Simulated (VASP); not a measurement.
# Dy3Br (Pm-3m) in VASP: further runs

Dy3Br is run at these levels: PBE; tasks: single point, relaxation of cell and atoms.

Everything below comes from runs of VASP 6.6.1. Logs are shortened: lines on timing, memory, paths and dates and some standing lists are left out, and cuts for length are marked.

## (1) The cell of the first run

Symmetry: Pm-3m, No. 221, cubic system. Conventional cell: a = 4.804 Å, b = 4.804 Å, c = 4.804 Å, α = 90.00°, β = 90.00°, γ = 90.00°. Within 4.5 Å of Dy (site symmetry 4/mmm) lie 8 Dy at 3.40 Å and 4 Br at 3.40 Å. Within 4.5 Å of Br (site symmetry m-3m) lie 12 Dy at 3.40 Å.

The cell was generated, and may not be a known phase.

## (2) Single point, PBE

File INCAR:

```
  PREC = Accurate
  ENCUT = 500
  EDIFF = 1E-6
  ISMEAR = 0
  SIGMA = 0.1
  LREAL = F
  LASPH = T
  NELM = 200
  ALGO = Normal
  ISIF = 2
  LWAVE = F
  LCHARG = F
  GGA = PE
  NBANDS = 25
  GGA_COMPAT = F
  LMAXMIX = 6
```

File KPOINTS:

```
Automatic mesh
0
Gamma
  4 4 4
```

File POSCAR:

```
Dy3Br
1.0
    4.8037356700      0.0000000000      0.0000000000
    0.0000000000      4.8037356700      0.0000000000
    0.0000000000      0.0000000000      4.8037356700
Dy Br
3 1
Direct
    0.5000000000      0.0000000000      0.5000000000
    0.0000000000      0.5000000000      0.5000000000
    0.5000000000      0.5000000000      0.0000000000
    0.0000000000      0.0000000000      0.0000000000
```

Potentials or basis: VASP PAW PBE potentials, release 64 (Dy_3, Br), 4f in core.

Command:

```console
$ cat potpaw_PBE.64/Dy_3/POTCAR potpaw_PBE.64/Br/POTCAR > POTCAR
$ mpirun -np 1 vasp_std > vasp.out
```

OUTCAR:

```text
PREC = Accurate
   ENCUT = 500
   EDIFF = 1E-6
   ISMEAR = 0
   LREAL = F
   LASPH = T
   NELM = 200
   ISIF = 2
   GGA = PE

 ion  position               nearest neighbor table
   1  0.500  0.000  0.500-   2 3.40   3 3.40   3 3.40   2 3.40   3 3.40   3 3.40   2 3.40   2 3.40

   2  0.000  0.500  0.500-   1 3.40   3 3.40   3 3.40   1 3.40   1 3.40   3 3.40   3 3.40   1 3.40

   3  0.500  0.500  0.000-   1 3.40   2 3.40   1 3.40   2 3.40   1 3.40   1 3.40   2 3.40   2 3.40

   4  0.000  0.000  0.000-

  LATTYP: Found a simple cubic cell.
 ALAT       =     4.8037356700

  Lattice vectors:

 A1 = (   4.8037356700,   0.0000000000,   0.0000000000)
 A2 = (   0.0000000000,   4.8037356700,   0.0000000000)
 A3 = (   0.0000000000,   0.0000000000,   4.8037356700)

Analysis of symmetry for initial positions (statically):
=====================================================================
 Subroutine PRICEL returns:
 Original cell was already a primitive cell.

 Routine SETGRP: Setting up the symmetry group for a
 simple cubic supercell.

 Subroutine GETGRP returns: Found 48 space group operations
 (whereof 48 operations were pure point group operations)
 out of a pool of 48 trial point group operations.

The static configuration has the point symmetry O_h .

Analysis of symmetry for dynamics (positions and initial velocities):
=====================================================================
 Subroutine PRICEL returns:
 Original cell was already a primitive cell.

 Routine SETGRP: Setting up the symmetry group for a
 simple cubic supercell.

 Subroutine GETGRP returns: Found 48 space group operations
 (whereof 48 operations were pure point group operations)
 out of a pool of 48 trial point group operations.

The dynamic configuration has the point symmetry O_h .

 Subroutine INISYM returns: Found 48 space group operations
 (whereof 48 operations are pure point group operations),
 and found     1 'primitive' translations

----------------------------------------------------------------------------------------

                                     Primitive cell

  volume of cell :     110.8504

  direct lattice vectors                    reciprocal lattice vectors
     4.803735670  0.000000000  0.000000000     0.208171321  0.000000000  0.000000000
     0.000000000  4.803735670  0.000000000     0.000000000  0.208171321  0.000000000
     0.000000000  0.000000000  4.803735670     0.000000000  0.000000000  0.208171321

  length of vectors
     4.803735670  4.803735670  4.803735670     0.208171321  0.208171321  0.208171321

  position of ions in fractional coordinates (direct lattice)
     0.500000000  0.000000000  0.500000000
     0.000000000  0.500000000  0.500000000
     0.500000000  0.500000000  0.000000000
     0.000000000  0.000000000  0.000000000

  ion indices of the primitive-cell ions
   primitive index   ion index
                 1           1
                 2           2
                 3           3
                 4           4

----------------------------------------------------------------------------------------

 KPOINTS: Automatic mesh

Automatic generation of k-mesh.
 Grid dimensions read from file:
 generate k-points for:    4    4    4

 Generating k-lattice:

  Cartesian coordinates                     Fractional coordinates (reciprocal lattice)
     0.052042830  0.000000000  0.000000000     0.250000000  0.000000000  0.000000000
     0.000000000  0.052042830  0.000000000     0.000000000  0.250000000  0.000000000
     0.000000000  0.000000000  0.052042830     0.000000000  0.000000000  0.250000000

  Length of vectors
     0.052042830  0.052042830  0.052042830

  Shift w.r.t. Gamma in fractional coordinates (k-lattice)
     0.000000000  0.000000000  0.000000000

 Subroutine IBZKPT returns following result:
 ===========================================

 Found     10 irreducible k-points:

 Following reciprocal coordinates:
            Coordinates               Weight
  0.000000  0.000000  0.000000      1.000000
  0.250000  0.000000  0.000000      6.000000
  0.500000  0.000000  0.000000      3.000000
  0.250000  0.250000  0.000000     12.000000
  0.500000  0.250000  0.000000     12.000000
  0.500000  0.500000  0.000000      3.000000
  0.250000  0.250000  0.250000      8.000000
  0.500000  0.250000  0.250000     12.000000
  0.500000  0.500000  0.250000      6.000000
  0.500000  0.500000  0.500000      1.000000
   k-points           NKPTS =     10   k-points in BZ     NKDIM =     10   number of bands    NBANDS=     25
   number of dos      NEDOS =    301   number of ions     NIONS =      4
   total plane-waves  NPLWV =  46656
   dimension x,y,z NGX =    36 NGY =   36 NGZ =   36
   dimension x,y,z NGXF=    72 NGYF=   72 NGZF=   72
   ions per type =               3   1
   NGX,Y,Z   is equivalent  to a cutoff of  12.46, 12.46, 12.46 a.u.
   NGXF,Y,Z  is equivalent  to a cutoff of  24.92, 24.92, 24.92 a.u.
 SYSTEM =  unknown system
   PREC   = accura    normal or accurate (medium, high low for compatibility)
   ISTART =      0    job   : 0-new  1-cont  2-samecut
   ICHARG =      2    charge: 1-file 2-atom 10-const
   ISPIN  =      1    spin polarized calculation?
   LNONCOLLINEAR =      F non collinear calculations
   LSORBIT =      F    spin-orbit coupling
   LASPH  =      T    aspherical Exc in radial PAW
   ENCUT  =  500.0 eV  36.75 Ry    6.06 a.u.   8.76  8.76  8.76*2*pi/ulx,y,z
   NELM   =    200;   NELMIN=  2; NELMDL= -5     # of ELM steps
   EDIFF  = 0.1E-05   stopping-criterion for ELM
   LREAL  =      F    real-space projection
   EDIFFG = 0.1E-04   stopping-criterion for IOM
   NSW    =      0    number of steps for IOM
   IBRION =     -1    ionic relax: 0-MD 1-quasi-New 2-CG
   NFREE  =      0    steps in history (QN), initial steepest desc. (CG)
   ISIF   =      2    stress and relaxation
   ISYM   =      2    0-nonsym 1-usesym 2-fastsym
   POTIM  = 0.5000    time-step for ionic-motion
   TEBEG  =    0.0;   TEEND  =   0.0 temperature during run
   PSTRESS=    0.0 pullay stress
   NELECT =      34.0000    total number of electrons
   NUPDOWN=      -1.0000    fix difference up-down
   EMIN   =  10.00;   EMAX   =-10.00  energy-range for DOS
   EFERMI =   0.00;   METHOD = LEGACY
   ISMEAR =     0;   SIGMA  =   0.10  broadening in eV -4-tet -1-fermi 0-gaus
   EFERMI_NEDOS =   21; number of points for ismear=-14 and -15
   IALGO  =     38    algorithm
   IMIX   =      4    mixing-type and parameters
     AMIX     =   0.40;   BMIX     =  1.00
     AMIX_MAG =   1.60;   BMIX_MAG =  1.00
  volume/ion in A,a.u.               =      27.71       187.01
  Fermi-wavevector in a.u.,A,eV,Ry     =   1.104050  2.086352 16.584497  1.218926
  Thomas-Fermi vector in A             =   2.240517
   LORBIT       =      0    0 simple, 1 ext, 2 COOP (PROOUT), +10 PAW based schemes
   GGA     = PE    functional components
   LHFCALC =     F    Hartree Fock is set to
   AEXX    =    0.0000 exact exchange contribution
   IVDW    =     0    specifies the selected vdW correction
   LEPSILON=     F    determine dielectric tensor
   LRPA    =     F    only Hartree local field effects (RPA)
 non-spin polarized calculation
 Gauss-broadening in eV      SIGMA  =   0.10
  energy-cutoff  :      500.00
  volume of cell :      110.85
 maximum number of plane-waves:      2832
 NGX is ok and might be reduce to    36
   NGX = 17   NGY = 17   NGZ = 17

 number of electron      33.9999995 magnetization

 Free energy of the ion-electron system (eV)
  ---------------------------------------------------
  ext. energy  EPLUGINS =         0.00000000
  ---------------------------------------------------
  free energy    TOTEN  =       -15.26566699 eV

  energy without entropy =      -15.23794239  energy(sigma->0) =      -15.25180469

 E-fermi :   4.3126     XC(G=0): -10.0968

 val. band max:        4.3093543535   @ k =   0.5000   0.2500   0.0000
 cond. band min:       4.3502680379   @ k =   0.5000   0.5000   0.5000
 fundamental gap:      0.0409136844
 Fermi energy:         4.3125713700

 k-point     1 :       0.0000    0.0000    0.0000
  band No.  band energies     occupation
      1     -19.4198      2.00000
      2     -19.4198      2.00000
      3     -19.4198      2.00000
      4     -19.0738      2.00000
      5     -19.0738      2.00000
      6     -19.0738      2.00000
[... 17 lines left out ...]
     24       9.3580      0.00000
     25       9.3817      0.00000

 k-point     2 :       0.2500    0.0000    0.0000
  band No.  band energies     occupation
      1     -19.3666      2.00000
      2     -19.3666      2.00000
      3     -19.3496      2.00000
      4     -19.0949      2.00000
      5     -19.0949      2.00000
      6     -19.0817      2.00000
[... 17 lines left out ...]
     24       7.6414      0.00000
     25       7.7906      0.00000

 k-point     3 :       0.5000    0.0000    0.0000
  band No.  band energies     occupation
      1     -19.2890      2.00000
      2     -19.2890      2.00000
      3     -19.2354      2.00000
      4     -19.1394      2.00000
      5     -19.1394      2.00000
      6     -19.0896      2.00000
[... 17 lines left out ...]
     24       6.6975      0.00000
     25       7.2188      0.00000

 k-point     4 :       0.2500    0.2500    0.0000
  band No.  band energies     occupation
      1     -19.4073      2.00000
      2     -19.3124      2.00000
      3     -19.2444      2.00000
      4     -19.1873      2.00000
      5     -19.1054      2.00000
      6     -18.9942      2.00000
[... 17 lines left out ...]
     24       7.5660      0.00000
     25       7.6496      0.00000
[... 85 lines left out ...]
 k-point     8 :       0.5000    0.2500    0.2500
  band No.  band energies     occupation
      1     -19.3984      2.00000
      2     -19.3835      2.00000
      3     -19.3414      2.00000
      4     -19.2229      2.00000
      5     -19.0506      2.00000
      6     -18.9521      2.00000
[... 17 lines left out ...]
     24       7.0045      0.00000
     25       7.0489      0.00000

 k-point     9 :       0.5000    0.5000    0.2500
  band No.  band energies     occupation
      1     -19.4501      2.00000
      2     -19.4173      2.00000
      3     -19.3564      2.00000
      4     -19.3564      2.00000
      5     -18.9357      2.00000
      6     -18.9357      2.00000
[... 17 lines left out ...]
     24       7.1661      0.00000
     25       7.2229      0.00000

 k-point    10 :       0.5000    0.5000    0.5000
  band No.  band energies     occupation
      1     -19.5233      2.00000
      2     -19.4433      2.00000
      3     -19.4433      2.00000
      4     -19.4433      2.00000
      5     -18.8488      2.00000
      6     -18.8488      2.00000
[... 17 lines left out ...]
     24       6.8663      0.00000
     25       7.8303      0.00000

------------------------ aborting loop because EDIFF is reached ----------------------------------------

  FORCE on cell =-STRESS in cart. coord.  units (eV):
  Direction    XX          YY          ZZ          XY          YZ          ZX
  --------------------------------------------------------------------------------------
  -------------------------------------------------------------------------------------
  Total        1.2772530      1.2772530      1.2772530     -0.0000000     -0.0000000     -0.0000000
  in kB       18.4607869     18.4607869     18.4607869     -0.0000000     -0.0000000     -0.0000000
  external PRESSURE =      18.4607869 kB  Pullay stress =       0.0000000 kB

 VOLUME and BASIS-vectors are now :
 -----------------------------------------------------------------------------
  energy-cutoff  :      500.00
  volume of cell :      110.85
      direct lattice vectors                 reciprocal lattice vectors
     4.803735670  0.000000000  0.000000000     0.208171321  0.000000000  0.000000000
     0.000000000  4.803735670  0.000000000     0.000000000  0.208171321  0.000000000
     0.000000000  0.000000000  4.803735670     0.000000000  0.000000000  0.208171321

 POSITION                                       TOTAL-FORCE (eV/Angst)
 -----------------------------------------------------------------------------------
      2.40187      0.00000      2.40187         0.000000      0.000000      0.000000
      0.00000      2.40187      2.40187         0.000000      0.000000      0.000000
      2.40187      2.40187      0.00000         0.000000      0.000000      0.000000
      0.00000      0.00000      0.00000         0.000000      0.000000      0.000000
 -----------------------------------------------------------------------------------
    total drift:                                0.000000      0.000000      0.000000

  FREE ENERGIE OF THE ION-ELECTRON SYSTEM (eV)
  ---------------------------------------------------
  free  energy   TOTEN  =       -15.2656669884 eV

  energy  without entropy=      -15.2379423912  energy(sigma->0) =      -15.25180469
```

It took 18 s on 1 thread of AMD EPYC 9R45 (Zen 5), shared host; peak memory 0.18 GiB.

What came out:

```
Free energy            : -15.2657 eV
Pressure               : 1.8 GPa
Band gap on the k mesh : zero (bands 17 and 18 overlap by 1.40 eV)
```

Caveat: spin-orbit coupling is left out, which moves the levels of the heavy elements; the 4f electrons are frozen in the core, so they carry no moment and show no levels; the run has no spin polarisation. Spin polarisation is off, so any magnetic state and its effect on volume and gap are missing.

## (3) Single point, PBE

This run uses another cell than the first one, of 28.91 Å³/atom.

File INCAR:

```
SYSTEM = Dy3Br
PREC = Accurate
ENCUT = 500
EDIFF = 1E-6
ISMEAR = 0
SIGMA = 0.1
LREAL = .FALSE.
LASPH = .TRUE.
NELM = 200
ALGO = Normal
ISIF = 2
LWAVE = .FALSE.
LCHARG = .FALSE.
GGA = PE
NBANDS = 25
GGA_COMPAT = .FALSE.
LMAXMIX = 6
```

File KPOINTS:

```
Automatic mesh
0
G
  10 10 10
  0 0 0
```

File POSCAR:

```
Dy3Br
1.0
    4.8719612414      0.0000000000      0.0000000000
    0.0000000000      4.8719612414      0.0000000000
    0.0000000000      0.0000000000      4.8719612414
Dy Br
3 1
Direct
    0.5000000000      0.0000000000      0.5000000000
    0.0000000000      0.5000000000      0.5000000000
    0.5000000000      0.5000000000      0.0000000000
    0.0000000000      0.0000000000      0.0000000000
```

Potentials or basis: VASP PAW PBE potentials, release 64 (Dy_3, Br), 4f in core.

Command:

```console
$ cat potpaw_PBE.64/Dy_3/POTCAR potpaw_PBE.64/Br/POTCAR > POTCAR
$ mpirun -np 1 vasp_std > vasp.out
```

Run time: 78 s. Hardware: 1 thread of AMD EPYC 9R45 (Zen 5), shared host; peak memory 0.27 GiB.

It converged, with:

```yaml
Free_energy: -15.2992 eV
Pressure: 0.2 GPa
Band_gap_on_the_k_mesh: zero (bands 17 and 18 overlap by 1.34 eV)
```

Levels at points of the mesh, in eV from the Fermi level:
| k point | band 13 | band 14 | band 15 | band 16 | band 17 | band 18 | band 19 | band 20 |
| --- | --- | --- | --- | --- | --- | --- | --- | --- |
| (0.00, 0.00, 0.00) | -5.14 | -4.20 | -1.67 | -1.67 | -1.28 | -0.87 | -0.87 | -0.87 |
| (0.50, 0.00, 0.00) | -5.38 | -2.14 | -1.17 | -0.27 | -0.17 | 0.38 | 0.96 | 0.96 |
| (0.50, 0.50, 0.00) | -5.55 | -1.27 | -0.38 | -0.38 | 0.18 | 1.07 | 1.09 | 1.09 |
| (0.50, 0.50, 0.50) | -5.48 | -2.08 | -2.08 | -2.08 | -0.07 | 1.24 | 1.34 | 1.34 |

Caveat: spin-orbit coupling is left out, which moves the levels of the heavy elements; the 4f electrons are frozen in the core, so they carry no moment and show no levels; the run has no spin polarisation. Spin polarisation is off, so any magnetic state and its effect on volume and gap are missing.

## (4) Relaxation of cell and atoms, PBE

File INCAR:

```
SYSTEM = Dy3Br
  PREC = Accurate
  ENCUT = 500
  EDIFF = 1E-7
  ISMEAR = 0
  SIGMA = 0.1
  LREAL = .FALSE.
  LASPH = .TRUE.
  NELM = 200
  ALGO = Normal
  ISIF = 3
  LWAVE = .FALSE.
  LCHARG = .FALSE.
  GGA = PE
  IBRION = 2
  NSW = 100
  EDIFFG = -0.01
  GGA_COMPAT = .FALSE.
  NELMIN = 4
  LMAXMIX = 6
```

KPOINTS is that of step 3.

File POSCAR:

```
Dy3Br
1.0
    4.8037356700      0.0000000000      0.0000000000
    0.0000000000      4.8037356700      0.0000000000
    0.0000000000      0.0000000000      4.8037356700
Dy Br
3 1
Direct
    0.5000000000      0.0000000000      0.5000000000
    0.0000000000      0.5000000000      0.5000000000
    0.5000000000      0.5000000000      0.0000000000
    0.0000000000      0.0000000000      0.0000000000
```

Command:

```console
$ cat potpaw_PBE.64/Dy_3/POTCAR potpaw_PBE.64/Br/POTCAR > POTCAR
$ mpirun -np 1 vasp_std > vasp.out
```

Run time: 2.8 min. Hardware: 1 thread of AMD EPYC 9R45 (Zen 5), shared host; peak memory 0.26 GiB.

Results (log left out):

```yaml
Free_energy: -15.2995 eV
Relaxed_volume: 29.12 Å³/atom
Relaxed_cell: a = 4.884 Å, b = 4.884 Å, c = 4.884 Å, α = 90.00°, β = 90.00°, γ = 90.00°
Space_group_after_relaxing_to_0.1_Å: Pm-3m (No. 221)
Energy_gained_by_relaxing: 7.4 meV/atom
Ionic_steps: 3
Pressure_after_relaxing: 0.0 GPa
Band_gap_on_the_k_mesh: zero (bands 17 and 18 overlap by 1.31 eV)
```

The path:
```
step  energy change (eV)  largest force (eV/Å)  pressure (GPa)  volume (Å³)
   1              0.0000                0.0000            1.77       110.85
   2             -0.0294                0.0000            0.18       115.83
   3             -0.0297                0.0000            0.00       116.47
```

Final structure:
```
CELL_PARAMETERS angstrom
4.88356 0.00000 0.00000
0.00000 4.88356 0.00000
0.00000 0.00000 4.88356
ATOMIC_POSITIONS crystal
Dy 0.50000 0.00000 0.50000
Dy 0.00000 0.50000 0.50000
Dy 0.50000 0.50000 0.00000
Br 0.00000 0.00000 0.00000
```

Levels at points of the mesh, in eV from the Fermi level:
```tsv
k point	band 14	band 15	band 16	band 17	band 18	band 19
(0.00, 0.00, 0.00)	-4.19	-1.65	-1.65	-1.27	-0.85	-0.85
(0.50, 0.00, 0.00)	-2.14	-1.19	-0.26	-0.16	0.38	0.95
(0.50, 0.50, 0.00)	-1.29	-0.39	-0.39	0.18	1.05	1.08
(0.50, 0.50, 0.50)	-2.07	-2.07	-2.07	-0.07	1.21	1.33
```

Caveat: spin-orbit coupling is left out, which moves the levels of the heavy elements; the 4f electrons are frozen in the core, so they carry no moment and show no levels; the run has no spin polarisation.

## (5) Overview

| task | cell | k mesh | gap on the mesh (eV) | pressure (GPa) |
| --- | --- | --- | --- | --- |
| single point | a = 4.804 Å, 4 atoms | 4 × 4 × 4 | none | 1.8 |
| single point | a = 4.872 Å, 4 atoms | 10 × 10 × 10 | none | 0.2 |
| relaxation of cell and atoms | relaxed from a = 4.804 Å, 4 atoms | 10 × 10 × 10 | none | 0.0 |

Alike in all rows: level PBE; potentials or basis VASP PAW PBE potentials, release 64 (Dy_3, Br), 4f in core; no spin polarisation; cutoff (eV) 500; smearing gaussian 0.1 eV.

Caveats: spin-orbit coupling is left out, which moves the levels of the heavy elements; the 4f electrons are frozen in the core, so they carry no moment and show no levels; the run has no spin polarisation.

Absolute energies hang on the potentials; compare differences alone.

The gap in the log of VASP goes by the Fermi energy; the results here count the filled bands.